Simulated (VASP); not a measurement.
Set up this calculation in VASP 6.6.1, as the native input.

```yaml
Task: single point
Functional: PBE
Potentials_or_basis: VASP PAW PBE potentials, release 64 (Ca_sv, Mg, Ag, C, N)
Cutoff: 520 eV
k_mesh: 4 × 4 × 4
Occupations: gaussian, width 0.1 eV
Spin: no spin polarisation
Dipole_correction: no
Further_INCAR_settings: LREAL = Auto; ALGO = Normal; EDIFF = 1e-06; NBANDS = 58
```

The structure of Ca2MgAgC6N6 lies in POSCAR:

```
Ca2MgAgC6N6
1.0
    0.0000000000      5.2670000000      5.2670000000
    5.2670000000      0.0000000000      5.2670000000
    5.2670000000      5.2670000000      0.0000000000
Ca Mg Ag C N
2 1 1 6 6
Direct
    0.2500000000      0.2500000000      0.2500000000
    0.7500000000      0.7500000000      0.7500000000
    0.5000000000      0.5000000000      0.5000000000
    0.0000000000      0.0000000000      0.0000000000
    0.8080501200      0.1919498800      0.1919498800
    0.1919498800      0.8080501200      0.1919498800
    0.1919498800      0.1919498800      0.8080501200
    0.1919498800      0.8080501200      0.8080501200
    0.8080501200      0.1919498800      0.8080501200
    0.8080501200      0.8080501200      0.1919498800
    0.6969812000      0.3030188000      0.3030188000
    0.3030188000      0.6969812000      0.3030188000
    0.3030188000      0.3030188000      0.6969812000
    0.3030188000      0.6969812000      0.6969812000
    0.6969812000      0.3030188000      0.6969812000
    0.6969812000      0.6969812000      0.3030188000
```

These files were run (other wordings do the same):

INCAR

```
SYSTEM = Ca2MgAgC6N6
  ALGO = Normal
  EDIFF = 1E-6
  ENCUT = 520
  GGA = PE
  ISIF = 2
  ISMEAR = 0
  LASPH = .True.
  LCHARG = .False.
  LREAL = Auto
  LWAVE = .False.
  NBANDS = 58
  NELM = 100
  PREC = Accurate
  SIGMA = 0.1
```

KPOINTS

```
k-points
0
Gamma
  4 4 4
  0 0 0
```

Potentials or basis: VASP PAW PBE potentials, release 64 (Ca_sv, Mg, Ag, C, N).

Run with:

```sh
$ cat potpaw_PBE.64/Ca_sv/POTCAR potpaw_PBE.64/Mg/POTCAR potpaw_PBE.64/Ag/POTCAR potpaw_PBE.64/C/POTCAR potpaw_PBE.64/N/POTCAR > POTCAR
$ mpirun -np 1 vasp_std > vasp.out
```

Results of the run:

```
Pressure               : 10.9 GPa
Largest force          : 3.023 eV/Å
Band gap on the k mesh : zero (an odd number of electrons rules out a gap without spin polarisation)
```

Caveat: the cell stands under pressure; an odd number of electrons without spin polarisation forces a metal; a magnetic or distorted state may lie lower.

Wall time 3.5 min on 1 thread of Intel(R) Xeon(R) 6975P-C (Granite Rapids), with other jobs on the host, peak memory 0.48 GiB.
